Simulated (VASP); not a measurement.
A run of VASP 6.6.1:

The input INCAR:

```
SYSTEM = ZrN
PREC = Accurate
ENCUT = 600
EDIFF = 1E-6
ISMEAR = 0
SIGMA = 0.15
LREAL = .FALSE.
LASPH = .TRUE.
NELM = 120
ALGO = Normal
ISIF = 2
LWAVE = .FALSE.
LCHARG = .FALSE.
GGA = PS
NBANDS = 25
GGA_COMPAT = .FALSE.
```

Contents of KPOINTS:

```
regular mesh
0
G
  14 14 10
  0 0 0
```

POSCAR

```
ZrN
1.0
    0.0000000000     -2.2764081744     -2.2764081744
    0.0000000000      2.2764081744     -2.2764081744
    4.5528163488      0.0000000000      0.0000000000
Zr N
2 2
Direct
    0.5000000000      0.5000000000      0.5000000000
    0.0000000000      0.0000000000      0.0000000000
    0.5000000000      0.5000000000      0.0000000000
    0.0000000000      0.0000000000      0.5000000000
```

Potentials or basis: VASP PAW PBE potentials, release 64 (Zr_sv, N).

Launch:

```console
$ cat potpaw_PBE.64/Zr_sv/POTCAR potpaw_PBE.64/N/POTCAR > POTCAR
$ mpirun -np 1 vasp_std > vasp.out
```

Hardware: 1 thread of Oxide Virtual Turin-like Processor, on a shared host.

Problem. How long does it take, and how much memory?

Solution. It took 3.9 min on 1 thread of Oxide Virtual Turin-like Processor, with other jobs on the host, peak memory 0.34 GiB. Counts: scf iterations 13, k points 216.
